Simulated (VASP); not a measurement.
# LiCl (Fm-3m) in VASP: further runs, part 2 of 2

VASP 6.6.1. Earlier steps stand in the parts before.

## (3) Single point, PBE (Cs replaced by Li, lengths x 0.799, strained)

The input, INCAR:

```
PREC = Accurate
ENCUT = 750
EDIFF = 1E-6
ISMEAR = 0
SIGMA = 0.02
LREAL = F
LASPH = T
NELM = 120
ALGO = Normal
ISIF = 2
LWAVE = F
LCHARG = F
GGA = PE
NBANDS = 12
GGA_COMPAT = F
```

The input, KPOINTS:

```
Automatic mesh
0
Gamma
  8 8 8
```

The input, POSCAR:

```
LiCl
1.0
    0.0000000000      2.8984070091      2.8984070091
    2.8984070091      0.0000000000      2.8984070091
    2.8984070091      2.8984070091      0.0000000000
Li Cl
1 1
Direct
    0.0000000000      0.0000000000      0.0000000000
    0.5000000000      0.5000000000      0.5000000000
```

Potentials or basis: VASP PAW PBE potentials, release 64 (Li_sv, Cl).

Started as:

```console
$ cat potpaw_PBE.64/Li_sv/POTCAR potpaw_PBE.64/Cl/POTCAR > POTCAR
$ mpirun -np 1 vasp_std > vasp.out
```

OUTCAR:

```text
PREC = Accurate
   ENCUT = 750
   EDIFF = 1E-6
   ISMEAR = 0
   LREAL = F
   LASPH = T
   NELM = 120
   ISIF = 2
   GGA = PE

 ion  position               nearest neighbor table
   1  0.000  0.000  0.000-
   2  0.500  0.500  0.500-

  LATTYP: Found a face centered cubic cell.
 ALAT       =     5.7968140182

  Lattice vectors:

 A1 = (   0.0000000000,   2.8984070091,   2.8984070091)
 A2 = (   2.8984070091,   0.0000000000,   2.8984070091)
 A3 = (   2.8984070091,   2.8984070091,   0.0000000000)

Analysis of symmetry for initial positions (statically):
=====================================================================
 Subroutine PRICEL returns:
 Original cell was already a primitive cell.

 Routine SETGRP: Setting up the symmetry group for a
 face centered cubic supercell.

 Subroutine GETGRP returns: Found 48 space group operations
 (whereof 48 operations were pure point group operations)
 out of a pool of 48 trial point group operations.

The static configuration has the point symmetry O_h .

Analysis of symmetry for dynamics (positions and initial velocities):
=====================================================================
 Subroutine PRICEL returns:
 Original cell was already a primitive cell.

 Routine SETGRP: Setting up the symmetry group for a
 face centered cubic supercell.

 Subroutine GETGRP returns: Found 48 space group operations
 (whereof 48 operations were pure point group operations)
 out of a pool of 48 trial point group operations.

The dynamic configuration has the point symmetry O_h .

 Subroutine INISYM returns: Found 48 space group operations
 (whereof 48 operations are pure point group operations),
 and found     1 'primitive' translations

----------------------------------------------------------------------------------------

                                     Primitive cell

  volume of cell :      48.6977
[... 117 lines left out ...]
   IVDW    =     0    specifies the selected vdW correction
   LEPSILON=     F    determine dielectric tensor
   LRPA    =     F    only Hartree local field effects (RPA)
 non-spin polarized calculation
 Gauss-broadening in eV      SIGMA  =   0.02
  energy-cutoff  :      750.00
  volume of cell :       48.70
 maximum number of plane-waves:      2281
 NGX is ok and might be reduce to    40
   NGX = 19   NGY = 19   NGZ = 19

 number of electron      10.0000000 magnetization

 number of electron       9.9999998 magnetization

 Free energy of the ion-electron system (eV)
  ---------------------------------------------------
  ext. energy  EPLUGINS =         0.00000000
  ---------------------------------------------------
  free energy    TOTEN  =        -7.05634673 eV

  energy without entropy =       -7.05634673  energy(sigma->0) =       -7.05634673

 E-fermi :  -1.3966     XC(G=0):  -7.2476

 val. band max:       -1.5932279769   @ k =   0.0000   0.0000   0.0000
 cond. band min:       3.1231971252   @ k =   0.0000   0.0000   0.0000
 fundamental gap:      4.7164251021
 Fermi energy:        -1.3966022714

 k-point     1 :       0.0000    0.0000    0.0000
  band No.  band energies     occupation
      1     -46.0319      2.00000
      2     -14.0491      2.00000
      3      -1.5932      2.00000
      4      -1.5932      2.00000
      5      -1.5932      2.00000
      6       3.1232      0.00000
      7       9.8396      0.00000
      8       9.8396      0.00000
      9       9.8396      0.00000
     10      10.7209      0.00000
     11      10.7209      0.00000
     12      10.7209      0.00000
[... 331 lines left out ...]
 k-point    24 :      -0.3750    0.2500    0.1250
  band No.  band energies     occupation
      1     -46.0316      2.00000
      2     -13.7894      2.00000
      3      -3.0254      2.00000
      4      -2.2716      2.00000
      5      -1.8945      2.00000
      6       5.7471      0.00000
      7       6.8710      0.00000
      8       7.8937      0.00000
      9       7.9889      0.00000
     10      12.1611      0.00000
     11      12.3800      0.00000
     12      14.5074      0.00000

 [... further k-points ...]

------------------------ aborting loop because EDIFF is reached ----------------------------------------

  FORCE on cell =-STRESS in cart. coord.  units (eV):
  Direction    XX          YY          ZZ          XY          YZ          ZX
  --------------------------------------------------------------------------------------
  -------------------------------------------------------------------------------------
  Total       -1.6044663     -1.6044663     -1.6044663      0.0000000      0.0000000     -0.0000000
  in kB      -52.7877399    -52.7877399    -52.7877399      0.0000000      0.0000000     -0.0000000
  external PRESSURE =     -52.7877399 kB  Pullay stress =       0.0000000 kB

 VOLUME and BASIS-vectors are now :
 -----------------------------------------------------------------------------
  energy-cutoff  :      750.00
  volume of cell :       48.70
      direct lattice vectors                 reciprocal lattice vectors
     0.000000000  2.898407009  2.898407009    -0.172508553  0.172508553  0.172508553
     2.898407009  0.000000000  2.898407009     0.172508553 -0.172508553  0.172508553
     2.898407009  2.898407009  0.000000000     0.172508553  0.172508553 -0.172508553

 POSITION                                       TOTAL-FORCE (eV/Angst)
 -----------------------------------------------------------------------------------
      0.00000      0.00000      0.00000        -0.000000     -0.000000      0.000000
      2.89841      2.89841      2.89841         0.000000      0.000000     -0.000000
 -----------------------------------------------------------------------------------
    total drift:                                0.000000     -0.000000      0.000000

  FREE ENERGIE OF THE ION-ELECTRON SYSTEM (eV)
  ---------------------------------------------------
  free  energy   TOTEN  =        -7.0563467258 eV

  energy  without entropy=       -7.0563467258  energy(sigma->0) =       -7.05634673
```

OSZICAR:

```text
N       E                     dE             d eps       ncg     rms          rms(c)
DAV:   1     0.523305907032E+02    0.52331E+02   -0.44899E+03   696   0.952E+02
DAV:   2    -0.275037848579E+01   -0.55081E+02   -0.52626E+02   952   0.149E+02
DAV:   3    -0.706656305210E+01   -0.43162E+01   -0.43001E+01   880   0.441E+01
DAV:   4    -0.719639934505E+01   -0.12984E+00   -0.12978E+00  1064   0.752E+00
DAV:   5    -0.719810990472E+01   -0.17106E-02   -0.17105E-02   872   0.824E-01    0.237E+00
DAV:   6    -0.704773045179E+01    0.15038E+00   -0.41143E-01   912   0.247E+00    0.162E+00
DAV:   7    -0.704804352922E+01   -0.31308E-03   -0.77386E-02  1068   0.131E+00    0.967E-01
DAV:   8    -0.705612979438E+01   -0.80863E-02   -0.12819E-02   788   0.813E-01    0.211E-01
DAV:   9    -0.705613669322E+01   -0.68988E-05   -0.51296E-04  1028   0.163E-01    0.117E-01
DAV:  10    -0.705636089629E+01   -0.22420E-03   -0.45191E-04   796   0.125E-01    0.805E-02
DAV:  11    -0.705634694703E+01    0.13949E-04   -0.45564E-05  1052   0.332E-02    0.990E-03
DAV:  12    -0.705634672579E+01    0.22124E-06   -0.24653E-06   852   0.976E-03
   1 F= -.70563467E+01 E0= -.70563467E+01  d E =-.701881E-46
```

stdout:

```text
POSCAR found type information on POSCAR LiCl
 POSCAR found :  2 types and       2 ions
 scaLAPACK will be used
 LDA part: xc-table for (Slater+PW92), standard interpolation
 POSCAR, INCAR and KPOINTS ok, starting setup
 FFT: planning ... GRIDC
 FFT: planning ... GRID_SOFT
 FFT: planning ... GRID
 WAVECAR not read
 entering main loop
```

It took 52 s on 1 thread of Intel Xeon 8259CL, shared host; peak memory 0.23 GiB.

What came out:

```yaml
Free_energy: -7.0563 eV
Pressure: -5.3 GPa
Band_gap_on_the_k_mesh: 4.72 eV, direct
```

Caveat: the cell differs from its parent crystal (Cs replaced by Li, lengths x 0.799, strained).
